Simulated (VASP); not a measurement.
Write the native input for VASP 6.6.1 that does the following.

```
Task                   : single point
Functional             : PBE
Potentials or basis    : VASP PAW PBE potentials, release 64 (Be, H)
Cutoff                 : 520 eV
k mesh                 : 5 × 5 × 3
Occupations            : gaussian, width 0.15 eV
Spin                   : no spin polarisation
Dipole correction      : no
Further INCAR settings : LREAL = Auto; ALGO = Normal; EDIFF = 1e-07; NBANDS = 30
```

The structure of Be16H (a cell with a defect) lies in POSCAR:

```
Be16H
1.0
   -2.2900000000     -3.9663960000      0.0000000000
    3.4350000000     -1.9831980000      0.0000000000
    0.0000000000      0.0000000000      7.1768600000
Be H
16 1
Direct
    0.7487021859      0.5007669695      0.0015462901
    0.4996254762      0.3351535351      0.2513794402
    0.7283798720      0.5124480994      0.5009011584
    0.4997002270      0.3340602826      0.7551253173
    0.4996688074      0.0019130311      0.0031488001
    0.2493757678      0.8352218457      0.2520911836
    0.4996642884      0.0115588481      0.5033404233
    0.2513292311      0.8344243346      0.7530543051
    0.2505785686      0.5008339189      0.0015923639
   -0.0004506227      0.3341130533      0.2445719884
    0.2711005237      0.5123928248      0.5008727246
   -0.0003204643      0.3332950537      0.7550089990
   -0.0003813525     -0.0019420922      0.0011137538
    0.7497851676      0.8352555488      0.2520827678
   -0.0003714585     -0.0348501875      0.5002210486
    0.7480792873      0.8345493635      0.7530873557
   -0.0002887550      0.3274016406      0.5311915502
```

The input as run:

INCAR

```
ALGO     = Normal         # electronic algorithm
EDIFF    = 1E-7           # SCF threshold, eV
ENCUT    = 520            # plane-wave cutoff, eV
GGA      = PE             # functional
ISIF     = 2              # what is computed and relaxed
ISMEAR   = 0              # smearing method
LASPH    = T              # aspherical terms in the spheres
LCHARG   = T              # write CHGCAR
LELF     = T              # ELF
LREAL    = Auto         
LVHAR    = T            
LWAVE    = F              # write WAVECAR
NBANDS   = 30             # bands
NELM     = 60             # most SCF steps
PREC     = Accurate       # precision mode
SIGMA    = 0.15           # smearing width, eV
```

KPOINTS

```
k-points
0
Gamma
  5 5 3
```

Potentials or basis: VASP PAW PBE potentials, release 64 (Be, H).

The run is started by

```bash
$ cat potpaw_PBE.64/Be/POTCAR potpaw_PBE.64/H/POTCAR > POTCAR
$ mpirun -np 1 vasp_std > vasp.out
```

It gave:

```yaml
Pressure: 0.9 GPa
Largest_force: 0.019 eV/Å
Band_gap_on_the_k_mesh: zero (an odd number of electrons rules out a gap without spin polarisation)
```

Run time: 3.1 min on 1 thread of Intel(R) Xeon(R) Platinum 8259CL CPU @ 2.50GHz (Skylake/Cascade Lake), with other jobs on the host, peak memory 0.27 GiB.
